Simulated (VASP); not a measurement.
Set up this calculation in VASP 6.6.1, as the native input.

```yaml
Task: single point
Functional: LDA
Potentials_or_basis: VASP PAW LDA potentials, release 64 (Nb_sv, Ru_pv)
Cutoff: 500 eV
k_mesh: 9 × 9 × 6
Occupations: methfessel-paxton, width 0.05 eV
Spin: no spin polarisation
Dipole_correction: no
Further_INCAR_settings: ALGO = Normal; EDIFF = 1e-06; NBANDS = 20
```

The structure of NbRu lies in POSCAR:

```
NbRu
1.0
    2.3289330000     -1.6371250000      0.0000000000
    2.3289330000      1.6371250000      0.0000000000
   -0.0144870000      0.0000000000      4.2370870000
Nb Ru
1 1
Direct
    0.0000000000      0.0000000000      0.0000000000
    0.5000000000      0.5000000000      0.5000000000
```

The input as run:

INCAR

```
PREC = Accurate
ENCUT = 500
EDIFF = 1E-6
ISMEAR = 1
SIGMA = 0.05
LREAL = F
LASPH = T
NELM = 120
ALGO = Normal
ISIF = 2
LWAVE = F
LCHARG = T
GGA = CA
LELF = T
LVHAR = T
NBANDS = 20
GGA_COMPAT = F
```

KPOINTS

```
Automatic mesh
0
Gamma
  9 9 6
```

Potentials or basis: VASP PAW LDA potentials, release 64 (Nb_sv, Ru_pv).

Launch:

```bash
$ cat potpaw_LDA.64/Nb_sv/POTCAR potpaw_LDA.64/Ru_pv/POTCAR > POTCAR
$ mpirun -np 1 vasp_std > vasp.out
```

Results of the run:

```
Pressure               : -14.6 GPa
Band gap on the k mesh : zero (an odd number of electrons rules out a gap without spin polarisation)
```

Caveat: the cell stands under tension.

It took 74 s on 1 thread of Intel(R) Xeon(R) Processor (Emerald Rapids), with other jobs on the host, peak memory 0.2 GiB.
